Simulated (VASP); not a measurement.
# Cu5Mo (P4/nmm) in VASP: notebook, part 2 of 2

VASP 6.6.1. Earlier steps stand in the parts before.

**3. Single point, PBE**

This run uses another cell than the first one, of 12.64 Å³/atom.

The input, INCAR:

```
SYSTEM = Cu5Mo
PREC = Accurate ; ENCUT = 600
EDIFF = 1E-6 ; ISMEAR = 0
SIGMA = 0.1 ; LREAL = .False.
LASPH = .True. ; NELM = 120
ALGO = Normal ; ISIF = 2
LWAVE = .False. ; LCHARG = .True.
GGA = PE ; LELF = .True.
LVHAR = .True. ; NBANDS = 81
GGA_COMPAT = .False.
```

The input, KPOINTS:

```
Automatic mesh
0
Gamma
  12 12 2
  0 0 0
```

The input, POSCAR:

```
Cu5Mo
1.0
    2.6070301736      0.0000000000      0.0000000000
    0.0000000000      2.6070301736      0.0000000000
    0.0000000000      0.0000000000     22.3171078784
Cu Mo
10 2
Direct
    0.5000000000      0.0000000000      0.6982829660
    0.0000000000      0.5000000000      0.6190452777
    0.5000000000      0.0000000000      0.5396728259
    0.5000000000      0.0000000000      0.8575581253
    0.0000000000      0.5000000000      0.7775516178
    0.0000000000      0.5000000000      0.1424418747
    0.5000000000      0.0000000000      0.2224483822
    0.0000000000      0.5000000000      0.3017170340
    0.5000000000      0.0000000000      0.3809547223
    0.0000000000      0.5000000000      0.4603271741
    0.0000000000      0.5000000000      0.9478220479
    0.5000000000      0.0000000000      0.0521779521
```

Potentials or basis: VASP PAW PBE potentials, release 64 (Cu, Mo_sv).

Launch:

```
> cat potpaw_PBE.64/Cu/POTCAR potpaw_PBE.64/Mo_sv/POTCAR > POTCAR
> mpirun -np 1 vasp_std > vasp.out
```

OUTCAR:

```text
SYSTEM = Cu5Mo
   PREC = Accurate
   ENCUT = 600
   EDIFF = 1E-6
   ISMEAR = 0
   LREAL = .False.
   LASPH = .True.
   NELM = 120
   ISIF = 2
   GGA = PE

 ion  position               nearest neighbor table
   1  0.500  0.000  0.698-   2 2.55   2 2.55   2 2.55   2 2.55   5 2.55   5 2.55   5 2.55   5 2.55

   2  0.000  0.500  0.619-   1 2.55   1 2.55   1 2.55   1 2.55   3 2.56   3 2.56   3 2.56   3 2.56

   3  0.500  0.000  0.540-  10 2.56  10 2.56  10 2.56  10 2.56   2 2.56   2 2.56   2 2.56   2 2.56
[... 15 lines left out ...]
  11  0.000  0.500  0.948-   4 2.73   4 2.73   4 2.73   4 2.73  12 2.97  12 2.97  12 2.97  12 2.97

  12  0.500  0.000  0.052-   6 2.73   6 2.73   6 2.73   6 2.73  11 2.97  11 2.97  11 2.97  11 2.97

  LATTYP: Found a simple tetragonal cell.
 ALAT       =     2.6070301736
 C/A-ratio  =     8.5603565714

  Lattice vectors:

 A1 = (   2.6070301736,   0.0000000000,   0.0000000000)
 A2 = (   0.0000000000,   2.6070301736,   0.0000000000)
 A3 = (   0.0000000000,   0.0000000000,  22.3171078784)

Analysis of symmetry for initial positions (statically):
=====================================================================
 Subroutine PRICEL returns:
 Original cell was already a primitive cell.

 Routine SETGRP: Setting up the symmetry group for a
 simple tetragonal supercell.

 Subroutine GETGRP returns: Found 16 space group operations
 (whereof  8 operations were pure point group operations)
 out of a pool of 16 trial point group operations.

The static configuration has the point symmetry D_2d.
 The point group associated with its full space group is D_4h.

Analysis of symmetry for dynamics (positions and initial velocities):
=====================================================================
 Subroutine PRICEL returns:
 Original cell was already a primitive cell.

 Routine SETGRP: Setting up the symmetry group for a
 simple tetragonal supercell.

[... 154 lines left out ...]
   LEPSILON=     F    determine dielectric tensor
   LRPA    =     F    only Hartree local field effects (RPA)
 non-spin polarized calculation
 Gauss-broadening in eV      SIGMA  =   0.10
  energy-cutoff  :      600.00
  volume of cell :      151.68
 maximum number of plane-waves:      5121
 NGX is ok and might be reduce to    24

 number of electron     138.0000052 magnetization

 Free energy of the ion-electron system (eV)
  ---------------------------------------------------
  ext. energy  EPLUGINS =         0.00000000
  ---------------------------------------------------
  free energy    TOTEN  =       -58.35024928 eV

  energy without entropy =      -58.32137058  energy(sigma->0) =      -58.33580993

 E-fermi :   8.4237     XC(G=0): -12.7711

 val. band max:        8.4033097594   @ k =   0.4167   0.3333   0.0000
 cond. band min:       8.4254426916   @ k =   0.5000   0.1667   0.5000
 fundamental gap:      0.0221329321
 Fermi energy:         8.4237047808

 k-point     1 :       0.0000    0.0000    0.0000
  band No.  band energies     occupation
      1     -52.7989      2.00000
      2     -52.7156      2.00000
      3     -27.1035      2.00000
      4     -26.6018      2.00000
      5     -26.1215      2.00000
      6     -26.1215      2.00000
[... 2005 lines left out ...]
     80      13.9449      0.00000
     81      14.2406      0.00000

 [... further k-points ...]

------------------------ aborting loop because EDIFF is reached ----------------------------------------

  FORCE on cell =-STRESS in cart. coord.  units (eV):
  Direction    XX          YY          ZZ          XY          YZ          ZX
  --------------------------------------------------------------------------------------
  -------------------------------------------------------------------------------------
  Total        0.4172240      0.4172240      0.4317986      0.0000000      0.0000000     -0.0000000
  in kB        4.4070685      4.4070685      4.5610175      0.0000000      0.0000000     -0.0000000
  external PRESSURE =       4.4583848 kB  Pullay stress =       0.0000000 kB

 VOLUME and BASIS-vectors are now :
 -----------------------------------------------------------------------------
  energy-cutoff  :      600.00
  volume of cell :      151.68
      direct lattice vectors                 reciprocal lattice vectors
     2.607030174  0.000000000  0.000000000     0.383578223  0.000000000  0.000000000
     0.000000000  2.607030174  0.000000000     0.000000000  0.383578223  0.000000000
     0.000000000  0.000000000 22.317107878     0.000000000  0.000000000  0.044808673

 POSITION                                       TOTAL-FORCE (eV/Angst)
 -----------------------------------------------------------------------------------
      1.30352      0.00000     15.58366        -0.000000      0.000000     -0.000017
      0.00000      1.30352     13.81530         0.000000     -0.000000      0.000127
      1.30352      0.00000     12.04394         0.000000      0.000000     -0.000438
      1.30352      0.00000     19.13822        -0.000000      0.000000     -0.008812
      0.00000      1.30352     17.35270         0.000000      0.000000      0.003471
      0.00000      1.30352      3.17889         0.000000      0.000000      0.008812
      1.30352      0.00000      4.96440         0.000000      0.000000     -0.003471
      0.00000      1.30352      6.73345         0.000000     -0.000000      0.000017
      1.30352      0.00000      8.50181         0.000000      0.000000     -0.000127
      0.00000      1.30352     10.27317        -0.000000      0.000000      0.000438
      0.00000      1.30352     21.15265         0.000000      0.000000      0.012090
      1.30352      0.00000      1.16446         0.000000      0.000000     -0.012090
 -----------------------------------------------------------------------------------
    total drift:                                0.000000      0.000000     -0.000000

  FREE ENERGIE OF THE ION-ELECTRON SYSTEM (eV)
  ---------------------------------------------------
  free  energy   TOTEN  =       -58.3502492776 eV

  energy  without entropy=      -58.3213705777  energy(sigma->0) =      -58.33580993
```

OSZICAR:

```text
N       E                     dE             d eps       ncg     rms          rms(c)
DAV:   1     0.194981140330E+04    0.19498E+04   -0.64815E+04  9160   0.321E+03
DAV:   2     0.305211673781E+03   -0.16446E+04   -0.15898E+04  9488   0.731E+02
DAV:   3    -0.353178656941E+02   -0.34053E+03   -0.32126E+03  9296   0.340E+02
DAV:   4    -0.698618482287E+02   -0.34544E+02   -0.31026E+02 13902   0.125E+02
[... 25 lines left out ...]
DAV:  30    -0.583502513762E+02   -0.60949E-05   -0.70946E-05 12866   0.824E-02    0.104E-02
DAV:  31    -0.583502519286E+02   -0.55241E-06   -0.36620E-05  9986   0.625E-02    0.156E-02
DAV:  32    -0.583502510496E+02    0.87897E-06   -0.14591E-05  9257   0.533E-02    0.108E-02
DAV:  33    -0.583502493834E+02    0.16662E-05   -0.46955E-06  8278   0.220E-02    0.397E-03
DAV:  34    -0.583502492776E+02    0.10579E-06   -0.66872E-07  5247   0.857E-03
   1 F= -.58350249E+02 E0= -.58335810E+02  d E =-.288787E-01
```

stdout:

```text
POSCAR found type information on POSCAR CuMo
 POSCAR found :  2 types and      12 ions
 scaLAPACK will be used
 LDA part: xc-table for (Slater+PW92), standard interpolation
 POSCAR, INCAR and KPOINTS ok, starting setup
 FFT: planning ... GRIDC
 FFT: planning ... GRID_SOFT
 FFT: planning ... GRID
 WAVECAR not read
 entering main loop
```

It took 44 min on 1 thread of Intel Xeon Platinum 8259CL at 2.50GHz (Skylake/Cascade Lake), shared host; peak memory 0.72 GiB.

What came out:

```yaml
Free_energy: -58.3502 eV
Pressure: 0.4 GPa
Largest_force: 0.012 eV/Å
Band_gap_on_the_k_mesh: zero (bands 69 and 70 overlap by 3.90 eV)
```

Forces on the atoms (eV/Å):
```
Cu   0.000  0.000  0.000
Cu   0.000  0.000  0.000
Cu   0.000  0.000  0.000
Cu   0.000  0.000 -0.009
Cu   0.000  0.000  0.003
Cu   0.000  0.000  0.009
Cu   0.000  0.000 -0.003
Cu   0.000  0.000  0.000
Cu   0.000  0.000  0.000
Cu   0.000  0.000  0.000
Mo   0.000  0.000  0.012
Mo   0.000  0.000 -0.012
```

The gap in the log of VASP goes by the Fermi energy; the results here count the filled bands.